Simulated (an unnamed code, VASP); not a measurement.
## In: VASP beside the unnamed code

INCAR

```
SYSTEM = In
PREC = Accurate
ENCUT = 520
EDIFF = 1E-7
ISMEAR = -1
SIGMA = 0.1
LREAL = .FALSE.
LASPH = .TRUE.
NELM = 80
ALGO = Normal
ISIF = 2
LWAVE = .FALSE.
LCHARG = .TRUE.
GGA = PE
LELF = .TRUE.
LVHAR = .TRUE.
NBANDS = 20
```

Contents of KPOINTS:

```
regular mesh
0
G
  13 13 13
  0 0 0
```

File POSCAR:

```
In
1.0
    0.0000000000      3.4933675629      3.4933675629
    3.4933675629      0.0000000000      3.4933675629
    3.4933675629      3.4933675629      0.0000000000
In
2
Direct
    0.1250000000      0.1250000000      0.1250000000
    0.8750000000      0.8750000000      0.8750000000
```

Input for the unnamed code:

```yaml
crystal:
  lattice:
    - [0.0, 3.4933675629, 3.4933675629]
    - [3.4933675629, 0.0, 3.4933675629]
    - [3.4933675629, 3.4933675629, 0.0]
  atoms:
    - { symbol: In, position: [0.125, 0.125, 0.125] }
    - { symbol: In, position: [0.875, 0.875, 0.875] }
hamiltonian:
  xc: pbe
  pseudopotentials:
    kind: paw
    paw:
      In: "pseudopotentials/In.paw"
basis:
  ecutwfc: 420
  fft_grid_basis: typed
kpoints:
  mp_grid: { grid: [13, 13, 13], shift: [0, 0, 0] }
magnetization:
  spin_polarized: false
scf:
  occupations: { method: fermi_dirac, width: 0.1 }
output:
  stress: true
```

Alike in both runs: task single point; functional PBE; k mesh 13 × 13 × 13; occupations fermi-dirac, width 0.1 eV; no spin polarisation.

|  | VASP | unnamed code |
| --- | --- | --- |
| version | VASP 6.6.1 | unnamed code |
| potentials or method | VASP PAW PBE potentials, release 64 (In_d) | plane waves (420 eV) with PAW, scalar-relativistic |
| plane-wave cutoff (eV) | 520 | 420 |
| valence electrons in the cell | 26 | 26 |

```csv
,VASP,unnamed code,unnamed code less VASP
pressure (GPa),-1.7,-1.7,+0.03
```

With one functional, cell and mesh, what is left measures potentials, basis and numerics.
